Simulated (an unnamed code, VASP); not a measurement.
**Two plane-wave programs on ZnCdPb4**

```
Zn Cd Pb
1.0
     0.00000    4.60156    4.60156
     4.60156    0.00000    4.60156
     4.60156    4.60156    0.00000
Zn Cd Pb
1 1 4
Direct
  0.00000 0.00000 0.00000
  0.25000 0.25000 0.25000
  0.12440 0.62520 0.62520
  0.62520 0.62520 0.62520
  0.62520 0.12440 0.62520
  0.62520 0.62520 0.12440
```

Alike in both runs: task relaxation of cell and atoms; functional PBE; k mesh 8 × 8 × 8; occupations gaussian, width 0.1 eV; no spin polarisation.

```csv
,VASP,unnamed code
version,VASP 6.6.1,unnamed code
potentials or method,"VASP PAW PBE potentials, release 64 (Zn, Cd, Pb_d)","scalar-relativistic, plane waves, PAW"
plane-wave cutoff (eV),500,420
valence electrons in the cell,80,88
```

The unnamed code gave:

```
gap on the k mesh at the Fermi level, each at its own relaxed structure (eV)  : none
relaxed volume (Å³/atom)                                                      : 32.38
relaxed length of the cell vector where the two differ most in proportion (Å) : 6.501
```

**Question.** Which values does VASP return?

**Answer.** gap on the k mesh at the Fermi level, each at its own relaxed structure (eV): none; relaxed volume (Å³/atom): 32.33; relaxed length of the cell vector where the two differ most in proportion (Å): 6.498.

A gap of «none» marks a metal or a gap that the smearing closes. VASP's potentials hold 80 valence electrons a cell and the unnamed code's 88, so a difference there can come from the potentials and not from the codes.

Spin-orbit coupling is off throughout.

How long it took:

|  | VASP | unnamed code |
| --- | --- | --- |
| wall time | not given | 117 s |
| run on | 1 core | 1 thread |
| processor | Intel Xeon 8259CL | Arm Neoverse V1 |
| launch command | `mpirun -np 1 vasp_std > vasp.out` | `dft run input.yaml --threads 1 --pin off --max-ram 2560MiB --backend cpu --events-out ev --progress --plain --runs-dir out` |

Each run was timed once on a shared host, so it is rough. The unnamed code's time covers its whole relaxation, of 4 steps. The unnamed code was a development build. These times show the scale of the cost.
